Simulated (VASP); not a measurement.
# AlIn3As4 (Amm2) in VASP: notebook, part 2 of 2

VASP 6.6.1. The steps go on from the part before.

## 4. Single point, r2SCAN

The input, POSCAR:

```
AlIn3As4
1.0
    4.2413568333      0.0000000000      0.0000000000
    0.0000000000      4.2417924483      5.9964621524
    0.0000000000     -4.2417924483      5.9964621524
Al In As
1 3 4
Direct
    0.0000000000      0.0001324616      0.0001324616
    0.5000000000      0.0013647871      0.4988904923
    0.5000000000      0.4988904923      0.0013647871
    0.0000000000      0.4991827802      0.4991827802
    0.5000000000      0.1146539972      0.1146539972
    0.0000000000      0.1195718004      0.6412019023
    0.0000000000      0.6412019023      0.1195718004
    0.5000000000      0.6250017790      0.6250017790
```

The input, INCAR.step1:

```
SYSTEM = AlIn3As4
PREC = Accurate
ENCUT = 550
ISMEAR = -1
SIGMA = 0.02
LREAL = .False.
LASPH = .True.
NELM = 120
NBANDS = 41
GGA = PE
ALGO = Normal
EDIFF = 1E-5
LWAVE = .True.
LCHARG = .False.
GGA_COMPAT = .False.
```

The input, INCAR.step2:

```
SYSTEM = AlIn3As4
PREC = Accurate
ENCUT = 550
EDIFF = 1E-6
ISMEAR = -1
SIGMA = 0.02
LREAL = .False.
LASPH = .True.
NELM = 120
ALGO = Normal
ISIF = 2
LWAVE = .False.
LCHARG = .False.
METAGGA = R2SCAN
LMIXTAU = .True.
NBANDS = 41
ISTART = 1
GGA_COMPAT = .False.
```

The input, KPOINTS:

```
regular mesh
0
Gamma
  6 4 4
  0 0 0
```

Potentials or basis: VASP PAW PBE potentials, release 64 (Al, In_d, As).

Run with:

```bash
$ cat potpaw_PBE.64/Al/POTCAR potpaw_PBE.64/In_d/POTCAR potpaw_PBE.64/As/POTCAR > POTCAR
$ cp INCAR.step1 INCAR
$ mpirun -np 1 vasp_std > vasp.out
$ cp INCAR.step2 INCAR
$ mpirun -np 1 vasp_std > vasp.out
```

OUTCAR:

```text
SYSTEM = AlIn3As4
   PREC = Accurate
   ENCUT = 550
   EDIFF = 1E-6
   ISMEAR = -1
   LREAL = .False.
   LASPH = .True.
   NELM = 120
   ISIF = 2
   METAGGA = R2SCAN
   ISTART = 1

 ion  position               nearest neighbor table
   1  0.000  0.000  0.000-   6 2.49   7 2.49   5 2.53   5 2.53
   2  0.500  0.001  0.499-   8 2.61   6 2.64   6 2.64   5 2.66
   3  0.500  0.499  0.001-   8 2.61   7 2.64   7 2.64   5 2.66
   4  0.000  0.499  0.499-   8 2.60   8 2.60   6 2.63   7 2.63
   5  0.500  0.115  0.115-   1 2.53   1 2.53   3 2.66   2 2.66
   6  0.000  0.120  0.641-   1 2.49   4 2.63   2 2.64   2 2.64
   7  0.000  0.641  0.120-   1 2.49   4 2.63   3 2.64   3 2.64
   8  0.500  0.625  0.625-   4 2.60   4 2.60   2 2.61   3 2.61

  LATTYP: Found a base centered orthorhombic cell.
 ALAT       =     8.4835848966
 B/A-ratio  =     1.4136623198
 C/A-ratio  =     0.4999486520

  Lattice vectors:

 A1 = (   0.0000000000,   4.2417924483,  -5.9964621524)
 A2 = (   0.0000000000,   4.2417924483,   5.9964621524)
 A3 = (   4.2413568333,   0.0000000000,   0.0000000000)

Analysis of symmetry for initial positions (statically):
=====================================================================
 Subroutine PRICEL returns:
 Original cell was already a primitive cell.

 Routine SETGRP: Setting up the symmetry group for a
 base centered orthorhombic supercell.

 Subroutine GETGRP returns: Found  4 space group operations
 (whereof  4 operations were pure point group operations)
 out of a pool of  8 trial point group operations.

The static configuration has the point symmetry C_2v.

Analysis of symmetry for dynamics (positions and initial velocities):
=====================================================================
 Subroutine PRICEL returns:
 Original cell was already a primitive cell.

 Routine SETGRP: Setting up the symmetry group for a
 base centered orthorhombic supercell.

 Subroutine GETGRP returns: Found  4 space group operations
 (whereof  4 operations were pure point group operations)
 out of a pool of  8 trial point group operations.

The dynamic configuration has the point symmetry C_2v.

 Subroutine INISYM returns: Found  4 space group operations
 (whereof  4 operations are pure point group operations),
 and found     1 'primitive' translations

----------------------------------------------------------------------------------------

                                     Primitive cell

  volume of cell :     215.7642

  direct lattice vectors                    reciprocal lattice vectors
     4.241356833  0.000000000  0.000000000     0.235773607  0.000000000  0.000000000
     0.000000000  4.241792448  5.996462152     0.000000000  0.117874697  0.083382499
     0.000000000 -4.241792448  5.996462152     0.000000000 -0.117874697  0.083382499

  length of vectors
     4.241356833  7.345090981  7.345090981     0.235773607  0.144385198  0.144385198

  position of ions in fractional coordinates (direct lattice)
     0.000000000  0.000132462  0.000132462
     0.500000000  0.001364787  0.498890492
     0.500000000  0.498890492  0.001364787
     0.000000000  0.499182780  0.499182780
     0.500000000  0.114653997  0.114653997
[... 44 lines left out ...]
  0.166667  0.000000  0.000000      2.000000
  0.333333  0.000000  0.000000      2.000000
  0.500000  0.000000  0.000000      1.000000
  0.000000  0.250000  0.000000      4.000000
  0.166667  0.250000  0.000000      8.000000
[... 16 lines left out ...]
  0.333333 -0.250000  0.250000      4.000000
  0.500000 -0.250000  0.250000      2.000000
 [... further k-points ...]
   k-points           NKPTS =     28   k-points in BZ     NKDIM =     28   number of bands    NBANDS=     41
   number of dos      NEDOS =    301   number of ions     NIONS =      8
   total plane-waves  NPLWV = 100352
   dimension x,y,z NGX =    32 NGY =   56 NGZ =   56
   dimension x,y,z NGXF=    64 NGYF=  112 NGZF=  112
   ions per type =               1   3   4
   NGX,Y,Z   is equivalent  to a cutoff of  12.54, 12.67, 12.67 a.u.
   NGXF,Y,Z  is equivalent  to a cutoff of  25.09, 25.35, 25.35 a.u.
 SYSTEM =  AlIn3As4
   PREC   = accura    normal or accurate (medium, high low for compatibility)
   ISTART =      1    job   : 0-new  1-cont  2-samecut
   ICHARG =      0    charge: 1-file 2-atom 10-const
   ISPIN  =      1    spin polarized calculation?
   LNONCOLLINEAR =      F non collinear calculations
   LSORBIT =      F    spin-orbit coupling
   LASPH  =      T    aspherical Exc in radial PAW
   ENCUT  =  550.0 eV  40.42 Ry    6.36 a.u.   8.11 14.05 14.05*2*pi/ulx,y,z
   NELM   =    120;   NELMIN=  2; NELMDL=  0     # of ELM steps
   EDIFF  = 0.1E-05   stopping-criterion for ELM
   LREAL  =      F    real-space projection
   EDIFFG = 0.1E-04   stopping-criterion for IOM
   NSW    =      0    number of steps for IOM
   IBRION =     -1    ionic relax: 0-MD 1-quasi-New 2-CG
   NFREE  =      0    steps in history (QN), initial steepest desc. (CG)
   ISIF   =      2    stress and relaxation
   ISYM   =      2    0-nonsym 1-usesym 2-fastsym
   POTIM  = 0.5000    time-step for ionic-motion
   TEBEG  =    0.0;   TEEND  =   0.0 temperature during run
   PSTRESS=    0.0 pullay stress
   NELECT =      62.0000    total number of electrons
   NUPDOWN=      -1.0000    fix difference up-down
   EMIN   =  10.00;   EMAX   =-10.00  energy-range for DOS
   EFERMI =   0.00;   METHOD = LEGACY
   ISMEAR =    -1;   SIGMA  =   0.02  broadening in eV -4-tet -1-fermi 0-gaus
   EFERMI_NEDOS =   21; number of points for ismear=-14 and -15
   IALGO  =     38    algorithm
   IMIX   =      4    mixing-type and parameters
     AMIX     =   0.40;   BMIX     =  1.00
     AMIX_MAG =   1.60;   BMIX_MAG =  1.00
  volume/ion in A,a.u.               =      26.97       182.01
  Fermi-wavevector in a.u.,A,eV,Ry     =   1.080303  2.041477 15.878744  1.167055
  Thomas-Fermi vector in A             =   2.216291
   LORBIT       =      0    0 simple, 1 ext, 2 COOP (PROOUT), +10 PAW based schemes
   METAGGA = R2SCAN    functional components
   LHFCALC =     F    Hartree Fock is set to
   AEXX    =    0.0000 exact exchange contribution
   IVDW    =     0    specifies the selected vdW correction
   LEPSILON=     F    determine dielectric tensor
   LRPA    =     F    only Hartree local field effects (RPA)
 non-spin polarized calculation
  energy-cutoff  :      550.00
  volume of cell :      215.76
 maximum number of plane-waves:      6360
   NGX = 17   NGY = 29   NGZ = 29

 number of electron      62.0000018 magnetization

 Free energy of the ion-electron system (eV)
  ---------------------------------------------------
  ext. energy  EPLUGINS =         0.00000000
  ---------------------------------------------------
  free energy    TOTEN  =      -136.73320994 eV

  energy without entropy =     -136.73320993  energy(sigma->0) =     -136.73320993

 E-fermi :   4.2910     XC(G=0):  -9.5246

 val. band max:        4.0074997993   @ k =   0.0000   0.0000   0.0000
 cond. band min:       4.5736356802   @ k =   0.0000   0.0000   0.0000
 fundamental gap:      0.5661358809
 Fermi energy:         4.2909596383

 k-point     1 :       0.0000    0.0000    0.0000
  band No.  band energies     occupation
      1     -10.9483      2.00000
      2     -10.8430      2.00000
      3     -10.8304      2.00000
      4     -10.7569      2.00000
      5     -10.7540      2.00000
      6     -10.7367      2.00000
[... 1045 lines left out ...]
     40      10.0650      0.00000
     41      10.2354      0.00000

 [... further k-points ...]

------------------------ aborting loop because EDIFF is reached ----------------------------------------

  FORCE on cell =-STRESS in cart. coord.  units (eV):
  Direction    XX          YY          ZZ          XY          YZ          ZX
  --------------------------------------------------------------------------------------
  -------------------------------------------------------------------------------------
  Total       -0.0272498     -0.0244311     -0.0258410      0.0000000      0.0000000      0.0000000
  in kB       -0.2023461     -0.1814155     -0.1918848      0.0000000      0.0000000      0.0000000
  external PRESSURE =      -0.1918821 kB  Pullay stress =       0.0000000 kB

 VOLUME and BASIS-vectors are now :
 -----------------------------------------------------------------------------
  energy-cutoff  :      550.00
  volume of cell :      215.76
      direct lattice vectors                 reciprocal lattice vectors
     4.241356833  0.000000000  0.000000000     0.235773607  0.000000000  0.000000000
     0.000000000  4.241792448  5.996462152     0.000000000  0.117874697  0.083382499
     0.000000000 -4.241792448  5.996462152     0.000000000 -0.117874697  0.083382499

 POSITION                                       TOTAL-FORCE (eV/Angst)
 -----------------------------------------------------------------------------------
      0.00000      0.00000      0.00159         0.000000      0.000000     -0.000722
      2.12068     -2.11040      2.99976         0.000000     -0.004040     -0.000857
      2.12068      2.11040      2.99976         0.000000      0.004040     -0.000857
      0.00000      0.00000      5.98666         0.000000      0.000000      0.003047
      2.12068      0.00000      1.37504         0.000000      0.000000     -0.010582
      0.00000     -2.21265      4.56195         0.000000     -0.006619      0.005577
      0.00000      2.21265      4.56195         0.000000      0.006619      0.005577
      2.12068      0.00000      7.49560         0.000000      0.000000     -0.001183
 -----------------------------------------------------------------------------------
    total drift:                                0.000000      0.000000      0.000824

  FREE ENERGIE OF THE ION-ELECTRON SYSTEM (eV)
  ---------------------------------------------------
  free  energy   TOTEN  =      -136.7332099387 eV

  energy  without entropy=     -136.7332099295  energy(sigma->0) =     -136.73320993
```

It took 19 min on 1 thread of Oxide Virtual Turin-like, shared host; peak memory 0.46 GiB.

What came out:

```
Free energy            : -136.7332 eV
Pressure               : 0.0 GPa
Largest force          : 0.011 eV/Å
Band gap on the k mesh : 0.57 eV
```

Forces on the atoms (eV/Å):
```
Al   0.000  0.000 -0.001
In   0.000 -0.004 -0.001
In   0.000  0.004 -0.001
In   0.000  0.000  0.003
As   0.000  0.000 -0.011
As   0.000 -0.007  0.006
As   0.000  0.007  0.006
As   0.000  0.000 -0.001
```

Levels at points of the mesh, in eV from the valence-band top:
| k point | band 29 | band 30 | band 31 | band 32 | band 33 | band 34 |
| --- | --- | --- | --- | --- | --- | --- |
| (0.00, 0.00, 0.00) | -0.09 | -0.07 | 0.00 | 0.57 | 1.41 | 1.54 |
| (0.50, 0.00, 0.00) | -2.78 | -1.25 | -0.91 | 2.83 | 3.22 | 4.48 |
| (0.00, 0.50, 0.00) | -0.72 | -0.42 | -0.42 | 1.65 | 1.96 | 2.42 |
| (0.50, 0.50, 0.00) | -1.77 | -1.64 | -1.63 | 2.15 | 2.61 | 2.81 |
| (0.00, 0.50, 0.50) | -1.29 | -1.05 | -0.92 | 2.29 | 2.67 | 3.03 |
| (0.50, 0.50, 0.50) | -1.01 | -0.97 | -0.85 | 1.27 | 1.53 | 1.79 |

Caveat: semilocal functionals underestimate gaps, and a narrow one can read as zero; the PAW data sets were made with another functional, which shifts forces and pressure a little; spin-orbit coupling is left out, which moves the levels of the heavy elements.

## 5. Overview

| level | cell | cutoff (eV) | gap on the mesh (eV) | pressure (GPa) | largest force (eV/Å) |
| --- | --- | --- | --- | --- | --- |
| PBE | a = 4.241, b = 7.345, c = 7.345 Å, angles 70.5, 90.0, 90.0°, 8 atoms, atomic positions A | 500 | 0.10 | 2.1 | 0.05 |
| PBE | a = 4.290, b = 7.435, c = 7.435 Å, angles 70.5, 90.0, 90.0°, 8 atoms, atomic positions B | 500 | 0.09 | 0.1 | - |
| r2SCAN | a = 4.241, b = 7.345, c = 7.345 Å, angles 70.5, 90.0, 90.0°, 8 atoms, atomic positions A | 550 | 0.57 | 0.0 | 0.01 |

Alike in all rows: task single point; potentials or basis VASP PAW PBE potentials, release 64 (Al, In_d, As); no spin polarisation; k mesh 6 × 4 × 4; smearing fermi-dirac 0.02 eV.

Caveats: semilocal functionals underestimate gaps, and a narrow one can read as zero; spin-orbit coupling is left out, which moves the levels of the heavy elements; the PAW data sets were made with another functional, which shifts forces and pressure a little (at least some runs).

Absolute energies hang on the potentials; compare differences alone.
